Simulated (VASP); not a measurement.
Here is a VASP 6.6.1 calculation.

Contents of INCAR:

```
SYSTEM = Ga36N35
ALGO = Normal
EDIFF = 1E-6
ENCUT = 520
GGA = PE
ISIF = 2
ISMEAR = 0
ISPIN = 2
LASPH = .TRUE.
LCHARG = .FALSE.
LORBIT = 11
LREAL = Auto
LUSENCCL = .FALSE.
LWAVE = .FALSE.
MAGMOM = 0.25 0 0 0 0 0 0 0 0 0 0 0 0 0 0 0 0 0 0.25 0 0 0 0.25 0 0 0 0 0 0.25 0 0 0 0 0 0 0 0 0 0 0 0 0 0 0 0 0 0 0 0 0 0 0 0 0 0 0 0 0 0 0 0 0 0 0 0 0 0 0 0 0 0
NBANDS = 366
NELM = 150
PREC = Accurate
SIGMA = 0.01
```

Contents of KPOINTS:

```
k-points
0
G
  1 1 1
  0 0 0
```

POSCAR

```
Ga36N35
1.0
    4.8275562240     -8.3615726561      0.0000000000
    4.8275562238      8.3615726562      0.0000000000
    0.0000000000      0.0000000000     10.4863368189
Ga N
36 35
Direct
    0.7777777778      0.2222222222      0.2403094545
    0.7777777778      0.2222222222      0.7509607992
    0.4439975979      0.2230416105      0.2490873428
    0.4444116662      0.2228364334      0.7498277101
    0.1123773460      0.2230416105      0.2490873428
    0.1117581006      0.2228364334      0.7498277101
    0.7769583895      0.5560024021      0.2490873428
    0.7771635666      0.5555883338      0.7498277101
    0.4444444444      0.5555555556      0.2491342125
    0.4444444444      0.5555555556      0.7504175088
    0.1123773460      0.5560024021      0.2490873428
    0.1117581006      0.5555883338      0.7498277101
    0.7769583895      0.8876226540      0.2490873428
    0.7771635666      0.8882418994      0.7498277101
    0.4439975979      0.8876226540      0.2490873428
    0.4444116662      0.8882418994      0.7498277101
    0.1111111111      0.8888888889      0.2492328588
    0.1111111111      0.8888888889      0.7504573040
    0.5534734068      0.1100700367      0.5006778420
    0.5551112124      0.1108889395      0.9988012810
    0.2216022720      0.1098712107      0.5008374959
    0.2220926949      0.1108520566      0.9994392994
    0.8899299633      0.1100700367      0.5006778420
    0.8891110605      0.1108889395      0.9988012810
    0.5549932643      0.4450067357      0.5007959291
    0.5555510561      0.4444489439      0.9994690273
    0.2233468047      0.4450067357      0.5007959291
    0.2222312211      0.4444489439      0.9994690273
    0.8899299633      0.4465265932      0.5006778420
    0.8891110605      0.4448887876      0.9988012810
    0.5549932643      0.7766531953      0.5007959291
    0.5555510561      0.7777687789      0.9994690273
    0.2216022720      0.7783977280      0.5008374959
    0.2220926949      0.7779073051      0.9994392994
    0.8901287893      0.7783977280      0.5008374959
    0.8891479434      0.7779073051      0.9994392994
    0.7777777778      0.2222222222      0.9388636692
    0.4458259291      0.2226699820      0.4377483729
    0.4446937885      0.2218023156      0.9378991038
    0.1101773863      0.2226699820      0.4377483729
    0.1104418604      0.2218023156      0.9378991038
    0.7773300180      0.5541740709      0.4377483729
    0.7781976844      0.5553062115      0.9378991038
    0.4444444444      0.5555555556      0.4375771112
    0.4444444444      0.5555555556      0.9380616614
    0.1101773863      0.5541740709      0.4377483729
    0.1104418604      0.5553062115      0.9378991038
    0.7773300180      0.8898226137      0.4377483729
    0.7781976844      0.8895581396      0.9378991038
    0.4458259291      0.8898226137      0.4377483729
    0.4446937885      0.8895581396      0.9378991038
    0.1111111111      0.8888888889      0.4376063456
    0.1111111111      0.8888888889      0.9380615071
    0.5557212064      0.1111939365      0.1892981749
    0.5565730873      0.1116198770      0.6870382367
    0.2222863907      0.1112394481      0.1878661415
    0.2222366716      0.1111400099      0.6880164765
    0.8888060635      0.1111939365      0.1892981749
    0.8883801230      0.1116198770      0.6870382367
    0.5555898511      0.4444101489      0.1877041978
    0.5554939285      0.4445060715      0.6880591718
    0.2221536311      0.4444101489      0.1877041978
    0.2223454764      0.4445060715      0.6880591718
    0.8888060635      0.4442787936      0.1892981749
    0.8883801230      0.4434269127      0.6870382367
    0.5555898511      0.7778463689      0.1877041978
    0.5554939285      0.7776545236      0.6880591718
    0.2222863907      0.7777136093      0.1878661415
    0.2222366716      0.7777633284      0.6880164765
    0.8887605519      0.7777136093      0.1878661415
    0.8888599901      0.7777633284      0.6880164765
```

Potentials or basis: VASP PAW PBE potentials, release 64 (Ga_d, N).

Run with:

```console
$ cat potpaw_PBE.64/Ga_d/POTCAR potpaw_PBE.64/N/POTCAR > POTCAR
$ mpirun -np 1 vasp_gam > vasp.out
```

Question: Estimate the pressure.

Answer: 1.3 GPa.

Question: What does it give for the largest force?

Answer: 0.016 eV/Å.

Question: Estimate the net moment.

Answer: -1.00 μB per cell.

Forces in eV/Å, atoms in the order of the input:
```
Ga   0.000  0.000 -0.003
Ga   0.000  0.000  0.004
Ga  -0.002  0.004 -0.001
Ga  -0.001 -0.001 -0.005
Ga   0.003 -0.004 -0.001
Ga  -0.001  0.000 -0.005
Ga   0.002  0.004 -0.001
Ga   0.001 -0.001 -0.005
Ga   0.000  0.000  0.001
Ga   0.000  0.000 -0.004
Ga   0.005 -0.001 -0.001
Ga  -0.001  0.001 -0.005
Ga  -0.003 -0.004 -0.001
Ga   0.001  0.000 -0.005
Ga  -0.005 -0.001 -0.001
Ga   0.001  0.001 -0.005
Ga   0.000  0.000  0.007
Ga   0.000  0.000 -0.007
Ga   0.007 -0.004  0.002
Ga  -0.001  0.001 -0.010
Ga  -0.006 -0.004  0.003
Ga   0.001  0.000 -0.002
Ga   0.000  0.008  0.002
Ga   0.000 -0.002 -0.010
Ga   0.000  0.003  0.000
Ga   0.000  0.001 -0.001
Ga   0.002 -0.001  0.000
Ga   0.001 -0.001 -0.001
Ga  -0.007 -0.004  0.002
Ga   0.001  0.001 -0.010
Ga  -0.002 -0.001  0.000
Ga  -0.001 -0.001 -0.001
Ga   0.000  0.007  0.003
Ga   0.000 -0.001 -0.002
Ga   0.006 -0.004  0.003
Ga  -0.001  0.000 -0.002
N    0.000  0.000 -0.001
N    0.003  0.000 -0.004
N   -0.001 -0.002  0.002
N    0.002  0.003 -0.004
N   -0.002  0.000  0.002
N   -0.003  0.000 -0.004
N    0.001 -0.002  0.002
N    0.000  0.000 -0.001
N    0.000  0.000  0.004
N   -0.002 -0.003 -0.004
N   -0.001  0.001  0.002
N   -0.002  0.003 -0.004
N    0.002  0.000  0.002
N    0.002 -0.003 -0.004
N    0.001  0.001  0.002
N    0.000  0.000  0.000
N    0.000  0.000  0.006
N    0.000  0.000  0.016
N   -0.002  0.001  0.006
N   -0.001  0.000  0.003
N    0.000  0.000 -0.001
N    0.000  0.000  0.016
N    0.000 -0.003  0.006
N    0.000 -0.001  0.002
N    0.000  0.001 -0.002
N   -0.001  0.001  0.002
N    0.001  0.000 -0.002
N    0.000  0.000  0.016
N    0.002  0.001  0.006
N    0.001  0.001  0.002
N   -0.001  0.000 -0.002
N    0.000  0.001  0.003
N    0.000  0.000 -0.001
N    0.001  0.000  0.003
N    0.000  0.000 -0.001
```

Caveat: the k points lie up to 0.75 Å⁻¹ apart; the cell differs from its parent crystal (atoms taken out, then relaxed in part).

Cost: the PBE single point behind this (71 atoms in its input) took 5.6 min of wall time on one NVIDIA H100 GPU, with one MPI rank of AMD EPYC 7R13 (Zen 3). The host and GPU were shared, so the time is rough.
